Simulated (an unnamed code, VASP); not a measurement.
Hf2TiO6 in VASP and in the unnamed code

```xyz
9
Lattice="5.1612 -3.0575 0.0000 5.1612 3.0575 0.0000 -0.0356 0.0000 6.6380" Properties=species:S:1:pos:R:3 pbc="T T T"
Hf    7.7160    1.5302    1.1384
Hf    2.5708    1.5302    5.4996
Ti    5.1434   -0.0024    3.3190
O     2.1270    0.0052    6.6336
O     4.0558   -1.0442    2.2975
O     4.1155    1.0388    4.4016
O     6.2310   -1.0442    4.3406
O     6.1713    1.0388    2.2364
O     8.1598    0.0052    0.0045
```

Alike in both runs: functional PBE; k mesh 4 × 4 × 4; occupations gaussian, width 0.02 eV; no spin polarisation.

The unnamed code relaxed the structure, and its values are those at the end. VASP's run is a single point on that final structure, the one shown.

|  | VASP | unnamed code |
| --- | --- | --- |
| version | VASP 6.6.1 | unnamed code |
| potentials or method | VASP PAW PBE potentials, release 64 (Hf_pv, Ti_sv, O) | scalar-relativistic, plane waves, PAW |
| plane-wave cutoff (eV) | 600 | 420 |
| valence electrons in the cell | 68 | 100 |

```tsv
	VASP	unnamed code	unnamed code less VASP
gap on the k mesh at the Fermi level (eV)	4.23	4.24	+0.009
least direct gap on the mesh (eV)	4.35	4.36	+0.015
pressure (GPa)	-0.5	0.0	+0.54
rms of the force components (eV/Å)	0.075	0.001	-0.0746
```

VASP's potentials hold 68 valence electrons a cell and the unnamed code's 100, so a difference there can come from the potentials and not from the codes.

Neither program's run includes spin-orbit coupling.

How long it took:

|  | VASP | unnamed code |
| --- | --- | --- |
| wall time | not given | 5.3 s |
| run on | 1 core | 4 threads |
| processor | virtual AMD Turin | AMD EPYC 9R45 (Zen 5) |
| launch command | `mpirun -np 1 vasp_std > vasp.out` | `dft run input.yaml --threads 4 --pin off --max-ram 8192MiB --backend cpu --events-out ev --progress --plain --runs-dir out` |

Each time is that of a single run on a shared host, so it is rough. The unnamed code's time covers its whole relaxation, of 2 steps. The unnamed code was a development build.
